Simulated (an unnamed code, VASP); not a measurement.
# Hf2ScO2 in VASP and in the unnamed code

```
Hf Sc O
1.0
     4.54079    0.00000    0.00000
     0.00000    4.54079    0.00000
     0.00000    0.00000    4.17088
Hf Sc O
2 1 2
Direct
  0.50000 0.00000 0.01367
  0.00000 0.50000 0.01367
  0.50000 0.50000 0.51366
  0.50000 0.00000 0.51366
  0.00000 0.50000 0.51366
```

Alike in both runs: functional PBE; k mesh 4 × 4 × 4; occupations gaussian, width 0.2 eV; no spin polarisation.

The unnamed code relaxed the structure, and its values are those at the end. VASP's run is a single point on that final structure, the one shown.

```csv
,VASP,unnamed code
version,VASP 6.6.1,unnamed code
potentials or method,"VASP PAW PBE potentials, release 64 (Hf_pv, Sc_sv, O)","scalar-relativistic, plane waves, PAW"
plane-wave cutoff (eV),600,420
valence electrons in the cell,43,75
```

VASP gave:

- gap on the k mesh at the Fermi level (eV): none
- pressure (GPa): -0.7

Task: Which values does the unnamed code return?

Result: gap on the k mesh at the Fermi level (eV): none; pressure (GPa): 0.0.

A gap of «none» marks a metal or a gap that the smearing closes. VASP's potentials hold 43 valence electrons a cell and the unnamed code's 75, so a difference there can come from the potentials and not from the codes.

The k mesh is coarse, so the values compare programs but aren't converged. Neither program's run includes spin-orbit coupling.

Time and hardware:

|  | VASP | unnamed code |
| --- | --- | --- |
| wall time | not given | 118 s |
| run on | 1 core | 1 thread |
| processor | AMD EPYC 9R45 (Zen 5) | AMD EPYC 7R43 (Zen 3) |
| launch command | `mpirun -np 1 vasp_std > vasp.out` | `dft run input.yaml --threads 1 --pin off --max-ram 2560MiB --backend cpu --events-out ev --progress --plain --runs-dir out` |

Each run was timed once on a host shared with other jobs, which can slow it. The unnamed code's time covers its whole relaxation, of 12 steps. The unnamed code was a development build.
